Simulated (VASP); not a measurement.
A run of VASP 6.6.1 is set up as follows.

Contents of POSCAR:

```
LiF
1.0
    0.0000000000      1.9948989856      1.9948989856
    1.9948989856      0.0000000000      1.9948989856
    1.9948989856      1.9948989856      0.0000000000
Li F
1 1
Direct
    0.0000000000      0.0000000000      0.0000000000
    0.5000000000      0.5000000000      0.5000000000
```

File INCAR.step1:

```
PREC = Accurate
ENCUT = 600
ISMEAR = 0
SIGMA = 0.01
LREAL = False
LASPH = True
NELM = 60
GGA = PE
ALGO = Normal
EDIFF = 1E-4
LWAVE = True
LCHARG = False
```

Contents of INCAR.step2:

```
PREC = Accurate
ENCUT = 600
EDIFF = 1E-6
ISMEAR = 0
SIGMA = 0.01
LREAL = False
LASPH = True
NELM = 60
ALGO = Normal
ISIF = 3
LWAVE = False
LCHARG = False
METAGGA = R2SCAN
LMIXTAU = True
IBRION = 2
NSW = 100
EDIFFG = -0.002
PSTRESS = 70.0
ISTART = 1
```

File KPOINTS:

```
regular mesh
0
Gamma
  10 10 10
```

Potentials or basis: VASP PAW PBE potentials, release 64 (Li_sv, F).

The run is started by

```sh
$ cat potpaw_PBE.64/Li_sv/POTCAR potpaw_PBE.64/F/POTCAR > POTCAR
$ cp INCAR.step1 INCAR
$ mpirun -np 1 vasp_std > vasp.out
$ cp INCAR.step2 INCAR
$ mpirun -np 1 vasp_std > vasp.out
```

Task: Estimate the relaxed cell.

Result: a = 2.742 Å, b = 2.742 Å, c = 2.742 Å, α = 60.00°, β = 60.00°, γ = 60.00°.

Task: Estimate the space group after relaxing (to 0.1 Å).

Result: Fm-3m (No. 225).

Task: Predict the relaxed volume.

Result: 7.29 Å³/atom.

Final structure:
```xyz
2
Lattice="0.0000 1.9389 1.9389 1.9389 0.0000 1.9389 1.9389 1.9389 0.0000" Properties=species:S:1:pos:R:3 pbc="T T T"
Li    0.0000    0.0000    0.0000
F     1.9389    1.9389    1.9389
```

Caveat: the cutoff is under 1.25 times the usual one of these potentials, so pressure, stress and relaxed cells hold a basis-set (Pulay) error; the cell is relaxed towards a set pressure, so the run minimises the enthalpy, not the energy; the PAW data sets were made with another functional, which shifts forces and pressure a little.

Time and hardware: the r2SCAN cell relaxation behind this (2 atoms in its input) took 58 s of wall time on one MPI rank of Intel Xeon 6975P-C. The host was shared with other jobs, which can slow a run.
